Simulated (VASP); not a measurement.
Set up this calculation in VASP 6.6.1, as the native input.

* Task: single point
* Functional: PBE
* Potentials or basis: VASP PAW PBE potentials, release 64 (Li_sv, Pr_3, N), 4f in core
* Cutoff: 750 eV
* k mesh: 3 × 3 × 4
* Occupations: gaussian, width 0.2 eV
* Spin: no spin polarisation
* Dipole correction: no
* Further INCAR settings: ALGO = Normal; EDIFF = 1e-06; NBANDS = 32

The structure of LiPr3N2 lies in POSCAR:

```
LiPr3N2
1.0
    6.8263743795      0.0000000033      0.0000000000
   -3.4131871926      5.9118136267      0.0000000000
    0.0000000000      0.0000000000      3.3569275518
Li Pr N
1 3 2
Direct
    0.0000000000      0.0000000000      0.0000000000
    0.5000000000      0.0000000000      0.5000000000
    0.5000000000      0.5000000000      0.5000000000
    0.0000000000      0.5000000000      0.5000000000
    0.3333333333      0.6666666667      0.0000000000
    0.6666666667      0.3333333333      0.0000000000
```

The cell was generated, and may not be a known phase.

These files were run (other wordings do the same):

INCAR

```
PREC = Accurate
ENCUT = 750
EDIFF = 1E-6
ISMEAR = 0
SIGMA = 0.2
LREAL = False
LASPH = True
NELM = 200
ALGO = Normal
ISIF = 2
LWAVE = False
LCHARG = False
GGA = PE
NBANDS = 32
GGA_COMPAT = False
LMAXMIX = 6
```

KPOINTS

```
regular mesh
0
Gamma
  3 3 4
```

Potentials or basis: VASP PAW PBE potentials, release 64 (Li_sv, Pr_3, N), 4f in core.

The run is started by

```sh
$ cat potpaw_PBE.64/Li_sv/POTCAR potpaw_PBE.64/Pr_3/POTCAR potpaw_PBE.64/N/POTCAR > POTCAR
$ mpirun -np 1 vasp_std > vasp.out
```

It gave:

```yaml
Pressure: 0.2 GPa
Band_gap_on_the_k_mesh: zero (bands 23 and 24 overlap by 1.41 eV)
```

Caveat: the k points lie up to 0.47 Å⁻¹ apart, too coarse for converged energies and pressures of a metal; spin-orbit coupling is left out, which moves the levels of the heavy elements; the 4f electrons are frozen in the core, so they carry no moment and show no levels; the run has no spin polarisation.

It took 48 s on 1 thread of Intel(R) Xeon(R) 6975P-C (Granite Rapids), on a shared host, peak memory 0.38 GiB.
